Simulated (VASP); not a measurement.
A run of VASP 6.6.1 is set up as follows.

The input INCAR:

```
SYSTEM = Fe
PREC = Accurate ; ENCUT = 600
EDIFF = 1E-6 ; ISMEAR = -1
SIGMA = 0.05 ; LREAL = .FALSE.
LASPH = .TRUE. ; NELM = 150
ALGO = Normal ; ISIF = 3
LWAVE = .FALSE. ; LCHARG = .FALSE.
ISPIN = 2 ; MAGMOM = 3
LORBIT = 11 ; LMAXMIX = 4
GGA = B5 ; ALDAX = 1.0
AGGAX = 1.0 ; AGGAC = 1.0
ALDAC = 0.0 ; IVDW = 12
VDW_S6 = 1.0 ; VDW_S8 = 2.6996
VDW_A1 = 0.4298 ; VDW_A2 = 4.2359
IBRION = 2 ; NSW = 60
EDIFFG = -0.01
```

The input KPOINTS:

```
Automatic mesh
0
G
  13 13 13
  0 0 0
```

File POSCAR:

```
Fe
1.0
    0.0000000000      1.9417396906      1.9651051623
    1.4984397099      0.0000000000      1.9651051623
    1.4984397099      1.9417396906      0.0000000000
Fe
1
Direct
    0.0000000000      0.0000000000      0.0000000000
```

Potentials or basis: VASP PAW PBE potentials, release 64 (Fe).

Command:

```bash
$ cat potpaw_PBE.64/Fe/POTCAR > POTCAR
$ mpirun -np 1 vasp_std > vasp.out
```

Q: Estimate the relaxed volume.

A: 11.09 Å³/atom.

Q: Estimate the relaxed cell.

A: a = 2.809 Å, b = 2.433 Å, c = 2.434 Å, α = 70.51°, β = 54.74°, γ = 54.75°.

Final structure:
```
Fe
1.0
     0.00000    1.98660    1.98598
     1.40559    0.00000    1.98598
     1.40559    1.98660    0.00000
Fe
1
Direct
  0.00000 0.00000 0.00000
```

Caveat: the PAW data sets were made with another functional, which shifts forces and pressure a little.

Timing: the BLYP+D3(BJ) cell relaxation behind this took 3 min (wall time) on one MPI rank of Intel Xeon 6975P-C (Granite Rapids). The host was shared with other jobs.
